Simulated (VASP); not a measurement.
**SiB2: single point with PBE**

SiB2:

```
Si B
1.0
     2.90985    0.00000    0.00000
    -1.45493    2.52001    0.00000
     0.00000    0.00000    3.49336
Si B
1 2
Direct
  0.00000 0.00000 0.00000
  0.33333 0.66667 0.57652
  0.66667 0.33333 0.42348
```

The cell was generated, and may not be a known phase.

- Program: VASP 6.6.1
- Task: single point
- Functional: PBE
- Potentials or basis: VASP PAW PBE potentials, release 64 (Si, B)
- Cutoff: 520 eV
- k mesh: 12 × 12 × 10
- Occupations: gaussian, width 0.1 eV
- Spin: no spin polarisation
- Dipole correction: no
- Further INCAR settings: ALGO = Normal; EDIFF = 1e-06; NBANDS = 12

The pressure is 0.0 GPa and the largest force is 0.005 eV/Å. The band gap on the k mesh is zero (bands 5 and 6 overlap by 9.85 eV).

Forces on the atoms (eV/Å):
```
Si   0.000  0.000  0.000
B    0.000  0.000  0.005
B    0.000  0.000 -0.005
```

Levels at points of the mesh, in eV from the Fermi level:
| k point | band 1 | band 2 | band 3 | band 4 | band 5 | band 6 | band 7 | band 8 | band 9 | band 10 |
| --- | --- | --- | --- | --- | --- | --- | --- | --- | --- | --- |
| (0.00, 0.00, 0.00) | -15.85 | -6.09 | -4.24 | 0.31 | 0.31 | 3.73 | 3.73 | 9.37 | 9.41 | 11.60 |
| (0.50, 0.00, 0.00) | -10.98 | -10.63 | -3.31 | -1.88 | -1.56 | 1.05 | 1.37 | 3.09 | 7.79 | 9.31 |
| (0.00, 0.00, 0.50) | -13.37 | -12.92 | 0.92 | 0.92 | 4.65 | 5.48 | 5.48 | 7.20 | 7.20 | 7.58 |
| (0.50, 0.00, 0.50) | -8.95 | -8.60 | -7.53 | -7.24 | -2.28 | 2.61 | 3.49 | 4.46 | 10.48 | 11.51 |

Wall time 13 s on 1 thread of Intel Xeon 8481C (shared host), peak memory 0.17 GiB.
